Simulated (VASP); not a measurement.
# BiTe (R-3m) in VASP: notebook

The runs below take BiTe through single point, with PBE.

All numbers are computed with VASP 6.6.1; they aren't measurements. Logs are shortened: lines on timing, memory, paths and dates and some standing lists are left out, and cuts for length are marked.

## 1. The cell of the first run

It takes space group R-3m (No. 166, trigonal). Conventional cell: a = 4.845 Å, b = 4.845 Å, c = 9.940 Å, α = 90.00°, β = 90.00°, γ = 120.00°. Within 4.4 Å of Bi (site symmetry -3m) lie 6 Te at 3.25 Å and 6 Bi at 4.34 Å. Within 4.4 Å of Te (site symmetry -3m) lie 6 Bi at 3.25 Å and 6 Te at 4.34 Å.

## 2. Single point, PBE

File INCAR:

```
SYSTEM = BiTe
PREC     = Accurate       ! precision mode
ENCUT    = 500            ! plane-wave cutoff, eV
EDIFF    = 1E-6           ! SCF threshold, eV
ISMEAR   = 0              ! smearing method
SIGMA    = 0.15           ! smearing width, eV
LREAL    = .FALSE.        ! projectors in reciprocal space
LASPH    = .TRUE.         ! aspherical terms in the spheres
NELM     = 120            ! most SCF steps
ALGO     = Normal         ! electronic algorithm
ISIF     = 2              ! what is computed and relaxed
LWAVE    = .FALSE.        ! write WAVECAR
LCHARG   = .FALSE.        ! write CHGCAR
GGA      = PE             ! functional
NBANDS   = 29             ! bands
GGA_COMPAT= .FALSE.
```

File KPOINTS:

```
regular mesh
0
G
  8 8 6
  0 0 0
```

File POSCAR:

```
BiTe
1.0
   -2.4222948339     -1.3985125744     -3.3133448232
   -2.4222948339      4.1955377232      0.0000000000
    4.8445896678      2.7970251488     -3.3133448232
Bi Te
2 2
Direct
    0.5000000000      0.5000000000      1.0000000000
    1.0000000000      0.0000000000      0.5000000000
    0.5000000000      0.5000000000      0.5000000000
    1.0000000000      0.0000000000      1.0000000000
```

Potentials or basis: VASP PAW PBE potentials, release 64 (Bi_d, Te).

On the command line:

```console
> cat potpaw_PBE.64/Bi_d/POTCAR potpaw_PBE.64/Te/POTCAR > POTCAR
> mpirun -np 1 vasp_std > vasp.out
```

OUTCAR:

```text
SYSTEM = BiTe
   PREC = Accurate
   ENCUT = 500
   EDIFF = 1E-6
   ISMEAR = 0
   LREAL = .FALSE.
   LASPH = .TRUE.
   NELM = 120
   ISIF = 2
   GGA = PE

 ion  position               nearest neighbor table
   1  0.500  0.500  0.000-   4 3.25   4 3.25   3 3.25   3 3.25   4 3.25   4 3.25
   2  0.000  0.000  0.500-   3 3.25   3 3.25   4 3.25   3 3.25   4 3.25   3 3.25
   3  0.500  0.500  0.500-   2 3.25   2 3.25   1 3.25   1 3.25   2 3.25   2 3.25
   4  0.000  0.000  0.000-   1 3.25   1 3.25   2 3.25   1 3.25   2 3.25   1 3.25

  LATTYP: Found a simple monoclinic cell.
 ALAT       =     4.3360815952
 B/A-ratio  =     1.1172736401
 C/A-ratio  =     1.4994333553
 COS(beta)  =    -0.1655961474

  Lattice vectors:

 A1 = (  -2.4222948339,  -1.3985125744,  -3.3133448232)
 A2 = (  -2.4222948339,   4.1955377232,   0.0000000000)
 A3 = (   4.8445896678,   2.7970251488,  -3.3133448232)

Analysis of symmetry for initial positions (statically):
=====================================================================
 Subroutine PRICEL returns following result:

  LATTYP: Found a trigonal (rhomboedric) cell.
 ALAT       =     4.3360815952
 COS(alpha) =     0.3758498065

  Lattice vectors:

 A1 = (  -2.4222948339,   1.3985125744,   3.3133448232)
 A2 = (   0.0000000000,  -2.7970251488,   3.3133448232)
 A3 = (   2.4222948339,   1.3985125744,   3.3133448232)

   2 primitive cells build up your supercell.

 Routine SETGRP: Setting up the symmetry group for a
 simple monoclinic supercell.

 Subroutine GETGRP returns: Found  4 space group operations
 (whereof  4 operations were pure point group operations)
 out of a pool of  4 trial point group operations.

The static configuration has the point symmetry C_2h.

Analysis of symmetry for dynamics (positions and initial velocities):
=====================================================================
 Subroutine PRICEL returns following result:

  LATTYP: Found a trigonal (rhomboedric) cell.
 ALAT       =     4.3360815952
 COS(alpha) =     0.3758498065

  Lattice vectors:

 A1 = (  -2.4222948339,   1.3985125744,   3.3133448232)
 A2 = (   0.0000000000,  -2.7970251488,   3.3133448232)
 A3 = (   2.4222948339,   1.3985125744,   3.3133448232)

   2 primitive cells build up your supercell.

 Routine SETGRP: Setting up the symmetry group for a
 simple monoclinic supercell.

 Subroutine GETGRP returns: Found  4 space group operations
 (whereof  4 operations were pure point group operations)
 out of a pool of  4 trial point group operations.

The dynamic configuration has the point symmetry C_2h.

 Subroutine INISYM returns: Found  4 space group operations
 (whereof  4 operations are pure point group operations),
 and found     2 'primitive' translations

----------------------------------------------------------------------------------------

                                     Primitive cell

  volume of cell :      67.3459

  direct lattice vectors                    reciprocal lattice vectors
    -2.422294834  1.398512574  3.313344823    -0.206415831  0.119174235  0.100603273
     0.000000000 -2.797025149  3.313344823    -0.000000000 -0.238348471  0.100603273
     2.422294834  1.398512574  3.313344823     0.206415831  0.119174235  0.100603273

  length of vectors
     4.336081595  4.336081595  4.336081595     0.258710286  0.258710286  0.258710286

  position of ions in fractional coordinates (direct lattice)
     0.500000000  0.500000000  0.500000000
     1.000000000  0.000000000  1.000000000

  ion indices of the primitive-cell ions
   primitive index   ion index
                 1           1
                 2           3

----------------------------------------------------------------------------------------

 KPOINTS: regular mesh

Automatic generation of k-mesh.
 Grid dimensions read from file:
 generate k-points for:    8    8    6

 Generating k-lattice:

  Cartesian coordinates                     Fractional coordinates (reciprocal lattice)
    -0.012900989 -0.007448390 -0.025150818     0.125000000  0.000000000  0.000000000
    -0.012900989  0.022345169  0.000000000     0.000000000  0.125000000  0.000000000
     0.017201319  0.009931186 -0.016767212     0.000000000  0.000000000  0.166666667

  Length of vectors
     0.029231450  0.025801979  0.025993331

  Shift w.r.t. Gamma in fractional coordinates (k-lattice)
     0.000000000  0.000000000  0.000000000

 Subroutine IBZKPT returns following result:
 ===========================================

 Found    130 irreducible k-points:

 Following reciprocal coordinates:
            Coordinates               Weight
  0.000000  0.000000  0.000000      1.000000
  0.125000  0.000000  0.000000      2.000000
  0.250000  0.000000  0.000000      2.000000
  0.375000  0.000000 -0.000000      2.000000
  0.500000  0.000000  0.000000      1.000000
 -0.000000  0.125000  0.000000      2.000000
[... 16 lines left out ...]
  0.250000  0.500000 -0.000000      2.000000
  0.375000  0.500000 -0.000000      2.000000
 [... further k-points ...]
   k-points           NKPTS =    130   k-points in BZ     NKDIM =    130   number of bands    NBANDS=     29
   number of dos      NEDOS =    301   number of ions     NIONS =      4
   total plane-waves  NPLWV =  55296
   dimension x,y,z NGX =    32 NGY =   36 NGZ =   48
   dimension x,y,z NGXF=    64 NGYF=   72 NGZF=   96
   ions per type =               2   2
   NGX,Y,Z   is equivalent  to a cutoff of  12.27, 12.35, 12.27 a.u.
   NGXF,Y,Z  is equivalent  to a cutoff of  24.54, 24.71, 24.55 a.u.
 SYSTEM =  BiTe
   PREC   = accura    normal or accurate (medium, high low for compatibility)
   ISTART =      0    job   : 0-new  1-cont  2-samecut
   ICHARG =      2    charge: 1-file 2-atom 10-const
   ISPIN  =      1    spin polarized calculation?
   LNONCOLLINEAR =      F non collinear calculations
   LSORBIT =      F    spin-orbit coupling
   LASPH  =      T    aspherical Exc in radial PAW
   ENCUT  =  500.0 eV  36.75 Ry    6.06 a.u.   7.91  8.83 11.85*2*pi/ulx,y,z
   NELM   =    120;   NELMIN=  2; NELMDL= -5     # of ELM steps
   EDIFF  = 0.1E-05   stopping-criterion for ELM
   LREAL  =      F    real-space projection
   EDIFFG = 0.1E-04   stopping-criterion for IOM
   NSW    =      0    number of steps for IOM
   IBRION =     -1    ionic relax: 0-MD 1-quasi-New 2-CG
   NFREE  =      0    steps in history (QN), initial steepest desc. (CG)
   ISIF   =      2    stress and relaxation
   ISYM   =      2    0-nonsym 1-usesym 2-fastsym
   POTIM  = 0.5000    time-step for ionic-motion
   TEBEG  =    0.0;   TEEND  =   0.0 temperature during run
   PSTRESS=    0.0 pullay stress
   NELECT =      42.0000    total number of electrons
   NUPDOWN=      -1.0000    fix difference up-down
   EMIN   =  10.00;   EMAX   =-10.00  energy-range for DOS
   EFERMI =   0.00;   METHOD = LEGACY
   ISMEAR =     0;   SIGMA  =   0.15  broadening in eV -4-tet -1-fermi 0-gaus
   EFERMI_NEDOS =   21; number of points for ismear=-14 and -15
   IALGO  =     38    algorithm
   IMIX   =      4    mixing-type and parameters
     AMIX     =   0.40;   BMIX     =  1.00
     AMIX_MAG =   1.60;   BMIX_MAG =  1.00
  volume/ion in A,a.u.               =      33.67       227.24
  Fermi-wavevector in a.u.,A,eV,Ry     =   1.110139  2.097859 16.767948  1.232409
  Thomas-Fermi vector in A             =   2.246687
   LORBIT       =      0    0 simple, 1 ext, 2 COOP (PROOUT), +10 PAW based schemes
   GGA     = PE    functional components
   LHFCALC =     F    Hartree Fock is set to
   AEXX    =    0.0000 exact exchange contribution
   IVDW    =     0    specifies the selected vdW correction
   LEPSILON=     F    determine dielectric tensor
   LRPA    =     F    only Hartree local field effects (RPA)
 non-spin polarized calculation
 Gauss-broadening in eV      SIGMA  =   0.15
  energy-cutoff  :      500.00
  volume of cell :      134.69
 maximum number of plane-waves:      3456
   NGX = 15   NGY = 17   NGZ = 23

 number of electron      42.0000021 magnetization

 Free energy of the ion-electron system (eV)
  ---------------------------------------------------
  ext. energy  EPLUGINS =         0.00000000
  ---------------------------------------------------
  free energy    TOTEN  =       -14.38879829 eV

  energy without entropy =      -14.36223376  energy(sigma->0) =      -14.37551603

 E-fermi :   6.6982     XC(G=0):  -9.4840

 val. band max:        6.6906638856   @ k =   0.2500   0.3750   0.3333
 cond. band min:       6.7023896017   @ k =   0.0000   0.3750  -0.0000
 fundamental gap:      0.0117257161
 Fermi energy:         6.6981548694

 k-point     1 :       0.0000    0.0000    0.0000
  band No.  band energies     occupation
      1     -16.5425      2.00000
      2     -16.5343      2.00000
      3     -16.5334      2.00000
      4     -16.5306      2.00000
      5     -16.5279      2.00000
      6     -16.5247      2.00000
[... 21 lines left out ...]
     28      10.7555      0.00000
     29      11.2733      0.00000

 k-point     2 :       0.1250    0.0000    0.0000
  band No.  band energies     occupation
      1     -16.5419      2.00000
      2     -16.5339      2.00000
      3     -16.5337      2.00000
      4     -16.5315      2.00000
      5     -16.5256      2.00000
      6     -16.5247      2.00000
[... 21 lines left out ...]
     28      11.0713      0.00000
     29      11.1047      0.00000

 k-point     3 :       0.2500    0.0000    0.0000
  band No.  band energies     occupation
      1     -16.5404      2.00000
      2     -16.5348      2.00000
      3     -16.5337      2.00000
      4     -16.5336      2.00000
      5     -16.5240      2.00000
      6     -16.5201      2.00000
[... 21 lines left out ...]
     28      11.2220      0.00000
     29      11.3498      0.00000

 k-point     4 :       0.3750    0.0000   -0.0000
  band No.  band energies     occupation
      1     -16.5383      2.00000
      2     -16.5363      2.00000
      3     -16.5358      2.00000
      4     -16.5346      2.00000
      5     -16.5217      2.00000
      6     -16.5154      2.00000
[... 21 lines left out ...]
     28      11.8061      0.00000
     29      12.7557      0.00000

 k-point     5 :       0.5000    0.0000    0.0000
  band No.  band energies     occupation
      1     -16.5369      2.00000
      2     -16.5369      2.00000
      3     -16.5362      2.00000
      4     -16.5362      2.00000
      5     -16.5184      2.00000
      6     -16.5184      2.00000
[... 21 lines left out ...]
     28      11.7734      0.00000
     29      12.6236      0.00000
[... 510 lines left out ...]
     28      12.8906      0.00000
     29      12.9335      0.00000

 k-point    22 :       0.1250    0.5000    0.0000
  band No.  band energies     occupation
      1     -16.5362      2.00000
      2     -16.5362      2.00000
      3     -16.5315      2.00000
      4     -16.5315      2.00000
      5     -16.5248      2.00000
      6     -16.5248      2.00000
[... 21 lines left out ...]
     28      11.7713      0.00000
     29      13.1697      0.00000

 k-point    23 :       0.2500    0.5000   -0.0000
  band No.  band energies     occupation
      1     -16.5397      2.00000
      2     -16.5397      2.00000
      3     -16.5305      2.00000
      4     -16.5305      2.00000
      5     -16.5245      2.00000
      6     -16.5245      2.00000
[... 21 lines left out ...]
     28      10.5606      0.00000
     29      14.0389      0.00000

 k-point    24 :       0.3750    0.5000   -0.0000
  band No.  band energies     occupation
      1     -16.5428      2.00000
      2     -16.5428      2.00000
      3     -16.5299      2.00000
      4     -16.5299      2.00000
      5     -16.5256      2.00000
      6     -16.5256      2.00000
[... 21 lines left out ...]
     28      10.8565      0.00000
     29      14.9650      0.00000

 [... further k-points ...]

------------------------ aborting loop because EDIFF is reached ----------------------------------------

  FORCE on cell =-STRESS in cart. coord.  units (eV):
  Direction    XX          YY          ZZ          XY          YZ          ZX
  --------------------------------------------------------------------------------------
  -------------------------------------------------------------------------------------
  Total       -0.0017247     -0.1657510      0.0484576      0.1420509     -0.0893391     -0.1547399
  in kB       -0.0205161     -1.9716304      0.5764102      1.6897145     -1.0627001     -1.8406513
  external PRESSURE =      -0.4719121 kB  Pullay stress =       0.0000000 kB

 VOLUME and BASIS-vectors are now :
 -----------------------------------------------------------------------------
  energy-cutoff  :      500.00
  volume of cell :      134.69
      direct lattice vectors                 reciprocal lattice vectors
    -2.422294834 -1.398512574 -3.313344823    -0.103207915 -0.059587118 -0.201206546
    -2.422294834  4.195537723  0.000000000    -0.103207915  0.178761353  0.000000000
     4.844589668  2.797025149 -3.313344823     0.103207915  0.059587118 -0.100603273

 POSITION                                       TOTAL-FORCE (eV/Angst)
 -----------------------------------------------------------------------------------
     -2.42229      1.39851     -1.65667         0.000000      0.000000     -0.000000
      2.42229      1.39851     -1.65667        -0.000000     -0.000000      0.000000
      0.00000      2.79703     -3.31334        -0.000000     -0.000000     -0.000000
      0.00000      0.00000      0.00000        -0.000000      0.000000     -0.000000
 -----------------------------------------------------------------------------------
    total drift:                               -0.000000     -0.000000      0.000000

  FREE ENERGIE OF THE ION-ELECTRON SYSTEM (eV)
  ---------------------------------------------------
  free  energy   TOTEN  =       -14.3887982937 eV

  energy  without entropy=      -14.3622337573  energy(sigma->0) =      -14.37551603
```

It took 6.5 min on 1 thread of Oxide Virtual Turin-like, shared host; peak memory 0.48 GiB.

What came out:

| Item | Value |
| --- | --- |
| Free energy | -14.3888 eV |
| Pressure | 0.0 GPa |
| Band gap on the k mesh | zero (bands 21 and 22 overlap by 3.87 eV) |

Stress tensor (GPa, compression positive):
```
 0.00  0.17 -0.18
 0.17 -0.20 -0.11
-0.18 -0.11  0.06
```

Levels at points of the mesh, in eV from the Fermi level:
| k point | band 19 | band 20 | band 21 | band 22 | band 23 | band 24 |
| --- | --- | --- | --- | --- | --- | --- |
| (0.00, 0.00, 0.00) | -2.93 | -1.62 | 1.87 | 2.41 | 2.51 | 2.51 |
| (0.50, 0.00, 0.00) | -2.41 | -2.41 | -0.46 | -0.46 | -0.44 | -0.44 |
| (0.00, 0.50, 0.00) | -1.69 | -1.69 | 0.09 | 0.09 | 0.16 | 0.16 |
| (0.50, 0.50, 0.00) | -3.31 | -3.31 | 2.41 | 2.41 | 3.06 | 3.06 |
| (0.00, 0.00, 0.50) | -2.68 | -2.68 | 0.60 | 0.60 | 2.48 | 2.48 |
| (0.50, 0.00, 0.50) | -1.84 | -1.57 | -1.27 | -1.27 | -1.04 | -0.96 |
| (0.00, 0.50, 0.50) | -1.04 | -1.04 | -0.96 | -0.96 | -0.61 | -0.61 |
| (0.50, 0.50, 0.50) | -1.63 | -1.63 | -0.40 | -0.40 | 3.54 | 3.54 |

Caveat: spin-orbit coupling is left out, which moves the levels of the heavy elements.

## 3. Single point, PBE

File INCAR:

```
  PREC = Accurate
  ENCUT = 500
  EDIFF = 1E-6
  ISMEAR = 0
  SIGMA = 0.15
  LREAL = False
  LASPH = True
  NELM = 120
  ALGO = Normal
  ISIF = 2
  LWAVE = False
  LCHARG = False
  GGA = PE
  NBANDS = 52
  GGA_COMPAT = False
```

File KPOINTS:

```
Automatic mesh
0
Gamma
  6 6 6
```

File POSCAR:

```
BiTe
1.0
   -4.8445896678     -2.7970251488      3.3133448232
    4.8445896678     -2.7970251488      3.3133448232
    0.0000000000      5.5940502976      3.3133448232
Bi Te
4 4
Direct
    0.5000000000      0.5000000000      0.5000000000
    0.0000000000      0.0000000000      0.5000000000
    0.0000000000      0.5000000000      0.0000000000
    0.5000000000      0.0000000000      0.0000000000
    0.0000000000      0.0000000000      0.0000000000
    0.5000000000      0.5000000000      0.0000000000
    0.5000000000      0.0000000000      0.5000000000
    0.0000000000      0.5000000000      0.5000000000
```

Potentials or basis: VASP PAW PBE potentials, release 64 (Bi_d, Te).

On the command line:

```console
> cat potpaw_PBE.64/Bi_d/POTCAR potpaw_PBE.64/Te/POTCAR > POTCAR
> mpirun -np 1 vasp_std > vasp.out
```

It took 7.9 min on 1 thread of Oxide Virtual Turin-like, shared host; peak memory 0.49 GiB.

Results (log left out):

| Item | Value |
| --- | --- |
| Free energy | -28.7679 eV |
| Pressure | -0.1 GPa |
| Band gap on the k mesh | zero (bands 42 and 43 overlap by 3.45 eV) |

Levels at points of the mesh, in eV from the Fermi level:
```csv
k point,band 39,band 40,band 41,band 42,band 43,band 44,band 45,band 46
"(0.00, 0.00, 0.00)",-2.89,-1.59,1.91,2.44,2.44,2.44,2.54,2.54
"(0.50, 0.00, 0.00)",-1.59,-1.59,-0.37,-0.37,0.63,0.63,2.51,2.51
"(0.50, 0.50, 0.00)",-1.66,-1.66,-0.42,-0.42,-0.41,-0.41,0.13,0.13
"(0.50, 0.50, 0.50)",-1.24,-1.24,-1.01,-1.01,-1.01,-0.93,-0.93,-0.93
```

Caveat: spin-orbit coupling is left out, which moves the levels of the heavy elements.

The gap in the log of VASP goes by the Fermi energy; the results here count the filled bands.